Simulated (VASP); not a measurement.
Sn, 2 atoms in the cell. It takes space group I4_1/amd (No. 141, tetragonal). The conventional cell has a = 5.880 Å, b = 5.880 Å, c = 3.199 Å, α = 90.00°, β = 90.00°, γ = 90.00°. Sn (site symmetry -4m2) has 10 Sn at 3.05 to 3.79 Å within 4.0 Å. 

```yaml
Program: VASP 6.6.1
Task: single point
Functional: PBE
Potentials_or_basis: VASP PAW PBE potentials, release 64 (Sn_d)
Cutoff: 500 eV
k_mesh: 14 × 14 × 14
Occupations: gaussian, width 0.1 eV
Spin: no spin polarisation
Dipole_correction: no
Further_INCAR_settings: ALGO = Normal; EDIFF = 1e-06; NBANDS = 21
```

Potentials or basis: VASP PAW PBE potentials, release 64 (Sn_d).

The run is started by

```console
$ cat potpaw_PBE.64/Sn_d/POTCAR > POTCAR
$ mpirun -np 1 vasp_std > vasp.out
```

Hardware: 1 thread of Intel(R) Xeon(R) Platinum 8259CL CPU @ 2.50GHz (Skylake/Cascade Lake) (shared host).

**Question.** How long does it take, and how much memory?

**Answer.** Wall time 2.3 min on 1 thread of Intel(R) Xeon(R) Platinum 8259CL CPU @ 2.50GHz (Skylake/Cascade Lake) (shared host), peak memory 0.33 GiB. Counts: scf iterations 10, k points 244.
